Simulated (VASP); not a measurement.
# WSe2 in VASP: single point with PBEsol+D3(BJ)

Aim: the single point of WSe2 with PBEsol+D3(BJ).

Program: VASP 6.6.1. These are calculated values, not measurements. Logs are shortened: lines on timing, memory, paths and dates and some standing lists are left out, and cuts for length are marked.

## Step 1: The cell of the first run

The cell holds a slab with vacuum, 3 atoms: a = 3.257 Å, b = 3.257 Å, c = 24.680 Å, α = 90.00°, β = 90.00°, γ = 120.00°.

## Step 2: Single point, PBEsol+D3(BJ)

The input, INCAR:

```
PREC = Accurate ; ENCUT = 400
EDIFF = 1E-6 ; ISMEAR = 0
SIGMA = 0.04 ; LREAL = False
LASPH = True ; NELM = 120
ALGO = Normal ; ISIF = 2
LWAVE = False ; LCHARG = False
LDIPOL = True ; IDIPOL = 3
DIPOL = 0.5 0.5 0.370 ; GGA = PS
IVDW = 12 ; NBANDS = 20
GGA_COMPAT = False ; NELMDL = -8
```

The input, KPOINTS:

```
regular mesh
0
Gamma
  12 12 1
```

The input, POSCAR:

```
WSe2
1.0
    3.2573324220      0.0000000000      0.0000000000
   -1.6286662110      2.8209326260      0.0000000000
    0.0000000000      0.0000000000     24.6800000000
Se W
2 1
Direct
    0.6666666667      0.3333333333      0.3019894206
    0.6666666667      0.3333333333      0.4375671634
    0.3333333333      0.6666666667      0.3698629898
```

Potentials or basis: VASP PAW PBE potentials, release 64 (Se, W_sv).

Command:

```sh
$ cat potpaw_PBE.64/Se/POTCAR potpaw_PBE.64/W_sv/POTCAR > POTCAR
$ mpirun -np 1 vasp_std > vasp.out
```

OUTCAR:

```text
PREC = Accurate
   ENCUT = 400
   EDIFF = 1E-6
   ISMEAR = 0
   LREAL = False
   LASPH = True
   NELM = 120
   ISIF = 2
   GGA = PS
   IVDW = 12
   NELMDL = -8
 IVDW          = 12

 ion  position               nearest neighbor table
   1  0.667  0.333  0.302-   3 2.52   3 2.52   3 2.52
   2  0.667  0.333  0.438-   3 2.52   3 2.52   3 2.52
   3  0.333  0.667  0.370-   2 2.52   2 2.52   2 2.52   1 2.52   1 2.52   1 2.52

  LATTYP: Found a hexagonal cell.
 ALAT       =     3.2573324220
 C/A-ratio  =     7.5767520175

  Lattice vectors:

 A1 = (   3.2573324220,   0.0000000000,   0.0000000000)
 A2 = (  -1.6286662110,   2.8209326260,   0.0000000000)
 A3 = (   0.0000000000,   0.0000000000,  24.6800000000)

Analysis of symmetry for initial positions (statically):
=====================================================================
 Subroutine PRICEL returns:
 Original cell was already a primitive cell.

 Routine SETGRP: Setting up the symmetry group for a
 hexagonal supercell.

 Subroutine GETGRP returns: Found  6 space group operations
 (whereof  6 operations were pure point group operations)
 out of a pool of 24 trial point group operations.

The static configuration has the point symmetry C_3v.

Analysis of symmetry for dynamics (positions and initial velocities):
=====================================================================
 Subroutine PRICEL returns:
 Original cell was already a primitive cell.

 Routine SETGRP: Setting up the symmetry group for a
 hexagonal supercell.

 Subroutine GETGRP returns: Found  6 space group operations
 (whereof  6 operations were pure point group operations)
 out of a pool of 24 trial point group operations.

The dynamic configuration has the point symmetry C_3v.

 Subroutine INISYM returns: Found  6 space group operations
 (whereof  6 operations are pure point group operations),
 and found     1 'primitive' translations

----------------------------------------------------------------------------------------

                                     Primitive cell

  volume of cell :     226.7775

  direct lattice vectors                    reciprocal lattice vectors
     3.257332422  0.000000000  0.000000000     0.306999677  0.177246346  0.000000000
    -1.628666211  2.820932626  0.000000000     0.000000000  0.354492692  0.000000000
     0.000000000  0.000000000 24.680000000     0.000000000  0.000000000  0.040518639

  length of vectors
     3.257332422  3.257332422 24.680000000     0.354492692  0.354492692  0.040518639

  position of ions in fractional coordinates (direct lattice)
     0.666666667  0.333333333  0.301989421
     0.666666667  0.333333333  0.437567163
     0.333333333  0.666666667  0.369862990

  ion indices of the primitive-cell ions
   primitive index   ion index
                 1           1
                 2           2
                 3           3

----------------------------------------------------------------------------------------

 KPOINTS: regular mesh

Automatic generation of k-mesh.
 Grid dimensions read from file:
 generate k-points for:   12   12    1

 Generating k-lattice:

  Cartesian coordinates                     Fractional coordinates (reciprocal lattice)
     0.025583306  0.014770529  0.000000000     0.083333333  0.000000000  0.000000000
     0.000000000  0.029541058  0.000000000     0.000000000  0.083333333  0.000000000
     0.000000000  0.000000000  0.040518639     0.000000000  0.000000000  1.000000000

  Length of vectors
     0.029541058  0.029541058  0.040518639

  Shift w.r.t. Gamma in fractional coordinates (k-lattice)
     0.000000000  0.000000000  0.000000000

 Subroutine IBZKPT returns following result:
 ===========================================

 Found     19 irreducible k-points:

 Following reciprocal coordinates:
            Coordinates               Weight
  0.000000  0.000000  0.000000      1.000000
  0.083333 -0.000000  0.000000      6.000000
  0.166667 -0.000000  0.000000      6.000000
  0.250000 -0.000000  0.000000      6.000000
  0.333333  0.000000  0.000000      6.000000
  0.416667  0.000000  0.000000      6.000000
[... 11 lines left out ...]
  0.333333  0.250000  0.000000     12.000000
  0.333333  0.333333  0.000000      2.000000
   k-points           NKPTS =     19   k-points in BZ     NKDIM =     19   number of bands    NBANDS=     20
   number of dos      NEDOS =    301   number of ions     NIONS =      3
   total plane-waves  NPLWV =  93312
   dimension x,y,z NGX =    24 NGY =   24 NGZ =  162
   dimension x,y,z NGXF=    48 NGYF=   48 NGZF=  324
   ions per type =               2   1
   NGX,Y,Z   is equivalent  to a cutoff of  12.25, 12.25, 10.91 a.u.
   NGXF,Y,Z  is equivalent  to a cutoff of  24.50, 24.50, 21.82 a.u.
 SYSTEM =  unknown system
   PREC   = accura    normal or accurate (medium, high low for compatibility)
   ISTART =      0    job   : 0-new  1-cont  2-samecut
   ICHARG =      2    charge: 1-file 2-atom 10-const
   ISPIN  =      1    spin polarized calculation?
   LNONCOLLINEAR =      F non collinear calculations
   LSORBIT =      F    spin-orbit coupling
   LASPH  =      T    aspherical Exc in radial PAW
   ENCUT  =  400.0 eV  29.40 Ry    5.42 a.u.   5.31  5.31 40.25*2*pi/ulx,y,z
   NELM   =    120;   NELMIN=  2; NELMDL= -8     # of ELM steps
   EDIFF  = 0.1E-05   stopping-criterion for ELM
   LREAL  =      F    real-space projection
   EDIFFG = 0.1E-04   stopping-criterion for IOM
   NSW    =      0    number of steps for IOM
   IBRION =     -1    ionic relax: 0-MD 1-quasi-New 2-CG
   NFREE  =      0    steps in history (QN), initial steepest desc. (CG)
   ISIF   =      2    stress and relaxation
   ISYM   =      2    0-nonsym 1-usesym 2-fastsym
   POTIM  = 0.5000    time-step for ionic-motion
   TEBEG  =    0.0;   TEEND  =   0.0 temperature during run
   PSTRESS=    0.0 pullay stress
   NELECT =      26.0000    total number of electrons
   NUPDOWN=      -1.0000    fix difference up-down
   EMIN   =  10.00;   EMAX   =-10.00  energy-range for DOS
   EFERMI =   0.00;   METHOD = LEGACY
   ISMEAR =     0;   SIGMA  =   0.04  broadening in eV -4-tet -1-fermi 0-gaus
   EFERMI_NEDOS =   21; number of points for ismear=-14 and -15
   IALGO  =     38    algorithm
   IMIX   =      4    mixing-type and parameters
     AMIX     =   0.40;   BMIX     =  1.00
     AMIX_MAG =   1.60;   BMIX_MAG =  1.00
  volume/ion in A,a.u.               =      75.59       510.12
  Fermi-wavevector in a.u.,A,eV,Ry     =   0.795303  1.502905  8.605779  0.632507
  Thomas-Fermi vector in A             =   1.901605
   LORBIT       =      0    0 simple, 1 ext, 2 COOP (PROOUT), +10 PAW based schemes
   GGA     = PS    functional components
   LHFCALC =     F    Hartree Fock is set to
   AEXX    =    0.0000 exact exchange contribution
   IVDW    =    12    specifies the selected vdW correction
   LEPSILON=     F    determine dielectric tensor
   LRPA    =     F    only Hartree local field effects (RPA)
 non-spin polarized calculation
 Gauss-broadening in eV      SIGMA  =   0.04
  energy-cutoff  :      400.00
  volume of cell :      226.78
 maximum number of plane-waves:      4156
 NGX is ok and might be reduce to    24
   NGX = 11   NGY = 11   NGZ = 81

 dipolmoment           0.000000      0.000000     -0.000001 electrons x Angstroem

 number of electron      26.0000000 magnetization

 dipolmoment           0.000000      0.000000      0.000200 electrons x Angstroem

 Free energy of the ion-electron system (eV)
  ---------------------------------------------------
  ext. energy  EPLUGINS =         0.00000000
  ---------------------------------------------------
  free energy    TOTEN  =       -23.23107802 eV

  energy without entropy =      -23.23107802  energy(sigma->0) =      -23.23107802

 E-fermi :  -1.9899     XC(G=0):  -3.3005

 val. band max:       -2.1956304772   @ k =   0.3333   0.3333   0.0000
 cond. band min:      -0.5122067638   @ k =   0.1667   0.1667   0.0000
 fundamental gap:      1.6834237135
 Fermi energy:        -1.9899394238

 k-point     1 :       0.0000    0.0000    0.0000
  band No.  band energies     occupation
      1     -76.1196      2.00000
      2     -40.3962      2.00000
      3     -40.2330      2.00000
      4     -40.2330      2.00000
      5     -17.1487      2.00000
      6     -15.8373      2.00000
[... 12 lines left out ...]
     19       2.6392      0.00000
     20       2.9951      0.00000

 k-point     2 :       0.0833   -0.0000    0.0000
  band No.  band energies     occupation
      1     -76.1188      2.00000
      2     -40.3928      2.00000
      3     -40.2509      2.00000
      4     -40.2372      2.00000
      5     -17.0385      2.00000
      6     -15.7820      2.00000
[... 12 lines left out ...]
     19       2.7806      0.00000
     20       3.2007      0.00000

 k-point     3 :       0.1667   -0.0000    0.0000
  band No.  band energies     occupation
      1     -76.1166      2.00000
      2     -40.3834      2.00000
      3     -40.2994      2.00000
      4     -40.2485      2.00000
      5     -16.7220      2.00000
      6     -15.6235      2.00000
[... 12 lines left out ...]
     19       3.1806      0.00000
     20       3.6308      0.00000

 k-point     4 :       0.2500   -0.0000    0.0000
  band No.  band energies     occupation
      1     -76.1136      2.00000
      2     -40.3706      2.00000
      3     -40.3650      2.00000
      4     -40.2640      2.00000
      5     -16.2443      2.00000
      6     -15.3867      2.00000
[... 314 lines left out ...]
 k-point    18 :       0.3333    0.2500    0.0000
  band No.  band energies     occupation
      1     -76.1064      2.00000
      2     -40.4490      2.00000
      3     -40.3703      2.00000
      4     -40.3401      2.00000
      5     -14.7906      2.00000
      6     -14.6732      2.00000
[... 12 lines left out ...]
     19       5.0030      0.00000
     20       6.2913      0.00000

 k-point    19 :       0.3333    0.3333    0.0000
  band No.  band energies     occupation
      1     -76.1060      2.00000
      2     -40.4286      2.00000
      3     -40.4016      2.00000
      4     -40.3384      2.00000
      5     -14.6940      2.00000
      6     -14.6214      2.00000
[... 12 lines left out ...]
     19       4.3776      0.00000
     20       6.5298      0.00000

------------------------ aborting loop because EDIFF is reached ----------------------------------------

 vacuum level on the upper side and lower side of the slab       (xc-potential included)        -0.009        -0.013

 Edisp (eV)   -0.86785

 E8    (eV) :    -0.6052

  FORCE on cell =-STRESS in cart. coord.  units (eV):
  Direction    XX          YY          ZZ          XY          YZ          ZX
  --------------------------------------------------------------------------------------
  -------------------------------------------------------------------------------------
  Total      -0.30831    -0.30831     0.25153     0.00000     0.00000    -0.00000
  in kB      -2.17818    -2.17818     1.77708     0.00000     0.00000    -0.00000
  external pressure =       -0.86 kB  Pullay stress =        0.00 kB

 VOLUME and BASIS-vectors are now :
 -----------------------------------------------------------------------------
  energy-cutoff  :      400.00
  volume of cell :      226.78
      direct lattice vectors                 reciprocal lattice vectors
     3.257332422  0.000000000  0.000000000     0.306999677  0.177246346  0.000000000
    -1.628666211  2.820932626  0.000000000     0.000000000  0.354492692  0.000000000
     0.000000000  0.000000000 24.680000000     0.000000000  0.000000000  0.040518639

 POSITION                                       TOTAL-FORCE (eV/Angst)
 -----------------------------------------------------------------------------------
      1.62867      0.94031      7.45310         0.000000      0.000000     -0.052621
      1.62867      0.94031     10.79916         0.000000      0.000000      0.116170
     -0.00000      1.88062      9.12822        -0.000000      0.000000     -0.063548
 -----------------------------------------------------------------------------------
    total drift:                                0.000000     -0.000000     -0.000435

  FREE ENERGIE OF THE ION-ELECTRON SYSTEM (eV)
  ---------------------------------------------------
  free  energy   TOTEN  =       -24.0989233592 eV

  energy  without entropy=      -24.0989233592  energy(sigma->0) =      -24.09892336

 vacuum level on the upper side and lower side of the slab         2.924         2.921
```

It took 2.1 min on 1 thread of Intel Xeon 8481C, shared host; peak memory 0.32 GiB.

Results:

```
Free energy                : -24.0989 eV
Largest force              : 0.116 eV/Å
Band gap on the k mesh     : 1.68 eV (least direct gap 1.73 eV)
Dispersion energy per atom : -0.289 eV
```

Forces on the atoms (eV/Å):
```
Se   0.000  0.000 -0.053
Se   0.000  0.000  0.116
W    0.000  0.000 -0.064
```

Levels at points of the mesh, in eV from the valence-band top:
```
           k point  band 10  band 11  band 12  band 13  band 14  band 15  band 16  band 17
(0.00, 0.00, 0.00)    -2.29    -1.16    -1.16    -0.45     3.10     3.10     3.30     3.30
(0.50, 0.00, 0.00)    -3.01    -2.21    -1.04    -0.82     2.58     2.89     3.78     4.49
```

Caveat: the PAW data sets were made with another functional, which shifts forces and pressure a little; spin-orbit coupling is left out, which moves the levels of the heavy elements.
